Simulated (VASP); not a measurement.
A run of VASP 6.6.1 is set up as follows.

Contents of INCAR:

```
SYSTEM = RaBr2
ALGO = Normal
EDIFF = 1E-7
ENCUT = 520
GGA = PE
ISIF = 2
ISMEAR = 0
LASPH = .TRUE.
LCHARG = .FALSE.
LREAL = .FALSE.
LWAVE = .FALSE.
NBANDS = 19
NELM = 100
PREC = Accurate
SIGMA = 0.05
```

File KPOINTS:

```
k-points
0
G
  4 4 4
  0 0 0
```

Contents of POSCAR:

```
RaBr2
1.0
    0.0000000000      4.3819191912      4.3819191912
    4.3819191912      0.0000000000      4.3819191912
    4.3819191912      4.3819191912      0.0000000000
Ra Br
1 2
Direct
    0.0000000000      0.0000000000      0.0000000000
    0.2500000000      0.2500000000      0.2500000000
    0.7500000000      0.7500000000      0.7500000000
```

Potentials or basis: VASP PAW PBE potentials, release 64 (Ra_sv, Br).

Launch:

```console
$ cat potpaw_PBE.64/Ra_sv/POTCAR potpaw_PBE.64/Br/POTCAR > POTCAR
$ mpirun -np 1 vasp_std > vasp.out
```

Question: What does it give for the pressure?

Answer: -3.4 GPa.

Question: Predict the band gap on the k mesh.

Answer: 3.43 eV (least direct gap 3.55 eV).

Caveat: the cell stands under tension; spin-orbit coupling is left out, which moves the levels of the heavy elements. A k mesh can miss the band edges.

The PBE single point behind this (3 atoms in its input) took 32 s of wall time on one MPI rank of AMD EPYC 9R45 (Zen 5). The host was shared with other jobs, which can slow a run.
